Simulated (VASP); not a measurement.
# Li16C (a cell with a defect) in VASP: a series of runs

Runs on Li16C (a cell with a defect). Level: PBE+D3(BJ). Tasks: single point.

Everything below comes from runs of VASP 6.6.1. Logs are shortened: lines on timing, memory, paths and dates and some standing lists are left out, and cuts for length are marked.

## 1. The cell of the first run

The cell holds a defect, 17 atoms: a = 6.980 Å, b = 6.980 Å, c = 6.980 Å, α = 90.00°, β = 90.00°, γ = 90.00°.

## 2. Single point, PBE+D3(BJ)

Contents of INCAR:

```
PREC = Accurate ; ENCUT = 520
EDIFF = 1E-6 ; ISMEAR = -1
SIGMA = 0.05 ; LREAL = Auto
LASPH = True ; NELM = 60
ALGO = Normal ; ISIF = 2
LWAVE = False ; LCHARG = False
GGA = PE ; IVDW = 12
NBANDS = 40
```

Contents of KPOINTS:

```
regular mesh
0
Gamma
  4 4 4
```

Contents of POSCAR:

```
Li16C
1.0
    6.9800000000      0.0000000000      0.0000000000
    0.0000000000      6.9800000000      0.0000000000
    0.0000000000      0.0000000000      6.9800000000
Li C
16 1
Direct
    0.0001334312      0.0335639842     -0.0300406639
    0.5002526556     -0.0244305465     -0.0304432704
    0.0002184167      0.4024886405      0.0588142876
    0.0001355050      0.0335374987      0.5297849206
    0.2799294673      0.2156482131      0.2499036307
    0.5001829847      0.5405053596      0.0371104326
    0.5002494807     -0.0245000845      0.5302020751
    0.7204283841      0.2156795371      0.2499061259
    0.0002210201      0.4025514005      0.4408919018
    0.1912329818      0.8467718441      0.2498549538
    0.2805148202      0.2736244787      0.7498210602
    0.5001807228      0.5405367528      0.4625924524
    0.8091822633      0.8466894051      0.2498563239
    0.7198301616      0.2737288196      0.7498183470
    0.2129649928      0.7087222361      0.7498744631
    0.7874551874      0.7086784981      0.7498715474
    0.0001581247      0.1244451626      0.2498849123
```

Potentials or basis: VASP PAW PBE potentials, release 64 (Li_sv, C).

On the command line:

```console
cat potpaw_PBE.64/Li_sv/POTCAR potpaw_PBE.64/C/POTCAR > POTCAR
mpirun -np 1 vasp_std > vasp.out
```

OUTCAR:

```text
PREC = Accurate
   ENCUT = 520
   EDIFF = 1E-6
   ISMEAR = -1
   LREAL = Auto
   LASPH = True
   NELM = 60
   ISIF = 2
   GGA = PE
   IVDW = 12
 IVDW          = 12

 ion  position               nearest neighbor table
   1  0.000  0.034  0.970-  17 2.05
   2  0.500  0.976  0.970-
   3  0.000  0.402  0.059-
   4  0.000  0.034  0.530-  17 2.05
   5  0.280  0.216  0.250-  17 2.05
   6  0.500  0.541  0.037-
   7  0.500  0.975  0.530-
   8  0.720  0.216  0.250-  17 2.05
   9  0.000  0.403  0.441-
  10  0.191  0.847  0.250-
  11  0.281  0.274  0.750-
  12  0.500  0.541  0.463-
  13  0.809  0.847  0.250-
  14  0.720  0.274  0.750-
  15  0.213  0.709  0.750-
  16  0.787  0.709  0.750-
  17  0.000  0.124  0.250-   8 2.05   5 2.05   4 2.05   1 2.05

  LATTYP: Found a simple cubic cell.
 ALAT       =     6.9800000000

  Lattice vectors:

 A1 = (   6.9800000000,   0.0000000000,   0.0000000000)
 A2 = (   0.0000000000,   6.9800000000,   0.0000000000)
 A3 = (   0.0000000000,   0.0000000000,   6.9800000000)

Analysis of symmetry for initial positions (statically):
=====================================================================
 Subroutine PRICEL returns:
 Original cell was already a primitive cell.

 Routine SETGRP: Setting up the symmetry group for a
 simple cubic supercell.

 Subroutine GETGRP returns: Found  1 space group operations
 (whereof  1 operations were pure point group operations)
 out of a pool of 48 trial point group operations.

The static configuration has the point symmetry C_1 .

Analysis of symmetry for dynamics (positions and initial velocities):
=====================================================================
 Subroutine PRICEL returns:
 Original cell was already a primitive cell.

 Routine SETGRP: Setting up the symmetry group for a
 simple cubic supercell.

 Subroutine GETGRP returns: Found  1 space group operations
 (whereof  1 operations were pure point group operations)
 out of a pool of 48 trial point group operations.

The dynamic configuration has the point symmetry C_1 .

 Subroutine INISYM returns: Found  1 space group operations
 (whereof  1 operations are pure point group operations),
 and found     1 'primitive' translations

----------------------------------------------------------------------------------------

                                     Primitive cell

  volume of cell :     340.0684

  direct lattice vectors                    reciprocal lattice vectors
     6.980000000  0.000000000  0.000000000     0.143266476  0.000000000  0.000000000
     0.000000000  6.980000000  0.000000000     0.000000000  0.143266476  0.000000000
     0.000000000  0.000000000  6.980000000     0.000000000  0.000000000  0.143266476

  length of vectors
     6.980000000  6.980000000  6.980000000     0.143266476  0.143266476  0.143266476

  position of ions in fractional coordinates (direct lattice)
     0.000133431  0.033563984  0.969959336
     0.500252656  0.975569454  0.969556730
     0.000218417  0.402488641  0.058814288
     0.000135505  0.033537499  0.529784921
     0.279929467  0.215648213  0.249903631
     0.500182985  0.540505360  0.037110433
[... 9 lines left out ...]
     0.787455187  0.708678498  0.749871547
     0.000158125  0.124445163  0.249884912

  ion indices of the primitive-cell ions
   primitive index   ion index
                 1           1
                 2           2
                 3           3
                 4           4
                 5           5
                 6           6
[... 9 lines left out ...]
                16          16
                17          17

----------------------------------------------------------------------------------------

 KPOINTS: regular mesh

Automatic generation of k-mesh.
 Grid dimensions read from file:
 generate k-points for:    4    4    4

 Generating k-lattice:

  Cartesian coordinates                     Fractional coordinates (reciprocal lattice)
     0.035816619  0.000000000  0.000000000     0.250000000  0.000000000  0.000000000
     0.000000000  0.035816619  0.000000000     0.000000000  0.250000000  0.000000000
     0.000000000  0.000000000  0.035816619     0.000000000  0.000000000  0.250000000

  Length of vectors
     0.035816619  0.035816619  0.035816619

  Shift w.r.t. Gamma in fractional coordinates (k-lattice)
     0.000000000  0.000000000  0.000000000

 Subroutine IBZKPT returns following result:
 ===========================================

 Found     36 irreducible k-points:

 Following reciprocal coordinates:
            Coordinates               Weight
  0.000000  0.000000  0.000000      1.000000
  0.250000  0.000000  0.000000      2.000000
  0.000000  0.250000  0.000000      2.000000
  0.000000  0.000000  0.250000      2.000000
  0.500000  0.000000  0.000000      1.000000
  0.000000  0.500000  0.000000      1.000000
[... 16 lines left out ...]
  0.250000  0.250000  0.250000      2.000000
 -0.250000  0.250000  0.250000      2.000000
 [... further k-points ...]
   k-points           NKPTS =     36   k-points in BZ     NKDIM =     36   number of bands    NBANDS=     40
   number of dos      NEDOS =    301   number of ions     NIONS =     17
   total plane-waves  NPLWV = 157464
   dimension x,y,z NGX =    54 NGY =   54 NGZ =   54
   dimension x,y,z NGXF=   108 NGYF=  108 NGZF=  108
   ions per type =              16   1
   NGX,Y,Z   is equivalent  to a cutoff of  12.86, 12.86, 12.86 a.u.
   NGXF,Y,Z  is equivalent  to a cutoff of  25.72, 25.72, 25.72 a.u.
 SYSTEM =  unknown system
   PREC   = accura    normal or accurate (medium, high low for compatibility)
   ISTART =      0    job   : 0-new  1-cont  2-samecut
   ICHARG =      2    charge: 1-file 2-atom 10-const
   ISPIN  =      1    spin polarized calculation?
   LNONCOLLINEAR =      F non collinear calculations
   LSORBIT =      F    spin-orbit coupling
   LASPH  =      T    aspherical Exc in radial PAW
   ENCUT  =  520.0 eV  38.22 Ry    6.18 a.u.  12.98 12.98 12.98*2*pi/ulx,y,z
   NELM   =     60;   NELMIN=  2; NELMDL= -5     # of ELM steps
   EDIFF  = 0.1E-05   stopping-criterion for ELM
   LREAL  =      T    real-space projection
   EDIFFG = 0.1E-04   stopping-criterion for IOM
   NSW    =      0    number of steps for IOM
   IBRION =     -1    ionic relax: 0-MD 1-quasi-New 2-CG
   NFREE  =      0    steps in history (QN), initial steepest desc. (CG)
   ISIF   =      2    stress and relaxation
   ISYM   =      2    0-nonsym 1-usesym 2-fastsym
   POTIM  = 0.5000    time-step for ionic-motion
   TEBEG  =    0.0;   TEEND  =   0.0 temperature during run
   PSTRESS=    0.0 pullay stress
   NELECT =      52.0000    total number of electrons
   NUPDOWN=      -1.0000    fix difference up-down
   EMIN   =  10.00;   EMAX   =-10.00  energy-range for DOS
   EFERMI =   0.00;   METHOD = LEGACY
   ISMEAR =    -1;   SIGMA  =   0.05  broadening in eV -4-tet -1-fermi 0-gaus
   EFERMI_NEDOS =   21; number of points for ismear=-14 and -15
   IALGO  =     38    algorithm
   IMIX   =      4    mixing-type and parameters
     AMIX     =   0.40;   BMIX     =  1.00
     AMIX_MAG =   1.60;   BMIX_MAG =  1.00
  volume/ion in A,a.u.               =      20.00       134.99
  Fermi-wavevector in a.u.,A,eV,Ry     =   0.875428  1.654319 10.427158  0.766374
  Thomas-Fermi vector in A             =   1.995098
   LORBIT       =      0    0 simple, 1 ext, 2 COOP (PROOUT), +10 PAW based schemes
   GGA     = PE    functional components
   LHFCALC =     F    Hartree Fock is set to
   AEXX    =    0.0000 exact exchange contribution
   IVDW    =    12    specifies the selected vdW correction
   LEPSILON=     F    determine dielectric tensor
   LRPA    =     F    only Hartree local field effects (RPA)
 non-spin polarized calculation
  energy-cutoff  :      520.00
  volume of cell :      340.07
 maximum number of plane-waves:      9183
 NGX is ok and might be reduce to    54

 number of electron      51.9999990 magnetization

 Free energy of the ion-electron system (eV)
  ---------------------------------------------------
  ext. energy  EPLUGINS =         0.00000000
  ---------------------------------------------------
  free energy    TOTEN  =       -38.00265377 eV

  energy without entropy =      -37.95098360  energy(sigma->0) =      -37.97681868

 E-fermi :   0.4709     XC(G=0):  -7.0266

 val. band max:        0.4700793333   @ k =   0.5000   0.5000   0.0000
 cond. band min:       0.4723893087   @ k =  -0.2500   0.5000   0.0000
 fundamental gap:      0.0023099755
 Fermi energy:         0.4708679173

 k-point     1 :       0.0000    0.0000    0.0000
  band No.  band energies     occupation
      1     -46.2301      2.00000
      2     -46.2232      2.00000
      3     -46.2222      2.00000
      4     -46.2219      2.00000
      5     -46.2188      2.00000
      6     -46.2135      2.00000
[... 30 lines left out ...]
     37       3.8280      0.00000
     38       3.9189      0.00000

 k-point     2 :       0.2500    0.0000    0.0000
  band No.  band energies     occupation
      1     -46.2296      2.00000
      2     -46.2248      2.00000
      3     -46.2219      2.00000
      4     -46.2213      2.00000
      5     -46.2186      2.00000
      6     -46.2135      2.00000
[... 30 lines left out ...]
     37       3.6378      0.00000
     38       3.8902      0.00000

 k-point     3 :       0.0000    0.2500    0.0000
  band No.  band energies     occupation
      1     -46.2299      2.00000
      2     -46.2233      2.00000
      3     -46.2222      2.00000
      4     -46.2219      2.00000
      5     -46.2194      2.00000
      6     -46.2135      2.00000
[... 30 lines left out ...]
     37       3.7275      0.00000
[... 781 lines left out ...]
 k-point    23 :       0.2500    0.2500    0.2500
  band No.  band energies     occupation
      1     -46.2288      2.00000
      2     -46.2251      2.00000
      3     -46.2233      2.00000
      4     -46.2204      2.00000
      5     -46.2190      2.00000
      6     -46.2136      2.00000
[... 30 lines left out ...]
     37       4.2207      0.00000
     38       4.4657      0.00000

 k-point    24 :      -0.2500    0.2500    0.2500
  band No.  band energies     occupation
      1     -46.2288      2.00000
      2     -46.2251      2.00000
      3     -46.2233      2.00000
      4     -46.2204      2.00000
      5     -46.2190      2.00000
      6     -46.2136      2.00000
[... 30 lines left out ...]
     37       4.2208      0.00000
     38       4.4657      0.00000

 [... further k-points ...]

 [bands above 38 left out]

------------------------ aborting loop because EDIFF is reached ----------------------------------------

 Edisp (eV)   -2.74288

 E8    (eV) :    -1.1345

  FORCE on cell =-STRESS in cart. coord.  units (eV):
  Direction    XX          YY          ZZ          XY          YZ          ZX
  --------------------------------------------------------------------------------------
  -------------------------------------------------------------------------------------
  Total      -4.18278    -6.78014    -4.16224     0.00160     0.00087    -0.00068
  in kB     -19.70649   -31.94354   -19.60973     0.00753     0.00408    -0.00320
  external pressure =      -23.75 kB  Pullay stress =        0.00 kB

 VOLUME and BASIS-vectors are now :
 -----------------------------------------------------------------------------
  energy-cutoff  :      520.00
  volume of cell :      340.07
      direct lattice vectors                 reciprocal lattice vectors
     6.980000000  0.000000000  0.000000000     0.143266476  0.000000000  0.000000000
     0.000000000  6.980000000  0.000000000     0.000000000  0.143266476  0.000000000
     0.000000000  0.000000000  6.980000000     0.000000000  0.000000000  0.143266476

 POSITION                                       TOTAL-FORCE (eV/Angst)
 -----------------------------------------------------------------------------------
      0.00093      0.23428      6.77032         0.001191     -0.000920     -0.010458
      3.49176      6.80947      6.76751        -0.000573     -0.000617     -0.001106
      0.00152      2.80937      0.41052        -0.000329      0.001148     -0.005882
      0.00095      0.23409      3.69790         0.000547      0.000150      0.010297
      1.95391      1.50522      1.74433         0.004777     -0.000816     -0.000298
      3.49128      3.77273      0.25903        -0.000337     -0.001134      0.002237
[... 9 lines left out ...]
      5.49644      4.94658      5.23410         0.001535     -0.004465      0.000254
      0.00110      0.86863      1.74420         0.001978      0.007625     -0.000518
 -----------------------------------------------------------------------------------
    total drift:                               -0.001385      0.010011     -0.001931

  FREE ENERGIE OF THE ION-ELECTRON SYSTEM (eV)
  ---------------------------------------------------
  free  energy   TOTEN  =       -40.7455344121 eV

  energy  without entropy=      -40.6938642359  energy(sigma->0) =      -40.71969932
```

It took 27 min on 1 thread of Oxide Virtual Turin-like, shared host; peak memory 0.51 GiB.

What came out:

```
Free energy                : -40.7455 eV
Largest force              : 0.011 eV/Å
Band gap on the k mesh     : zero (bands 26 and 27 overlap by 0.25 eV)
Dispersion energy per atom : -0.161 eV
```

Forces in eV/Å, atoms in the order of the input:
```
Li   0.001 -0.001 -0.010
Li  -0.001 -0.001 -0.001
Li   0.000  0.001 -0.006
Li   0.001  0.000  0.010
Li   0.005 -0.001  0.000
Li   0.000 -0.001  0.002
Li   0.001  0.000  0.001
Li  -0.006 -0.001  0.000
Li   0.000  0.000  0.005
Li   0.000  0.002  0.000
Li  -0.003  0.002  0.000
Li   0.000 -0.001 -0.001
Li  -0.001  0.000  0.000
Li   0.002  0.001  0.000
Li  -0.001 -0.005  0.000
Li   0.002 -0.004  0.000
C    0.002  0.008 -0.001
```

Caveat: the cutoff is under 1.25 times the usual one of these potentials, so pressure, stress and relaxed cells hold a basis-set (Pulay) error.

(Part 1 of 2 ends here.)
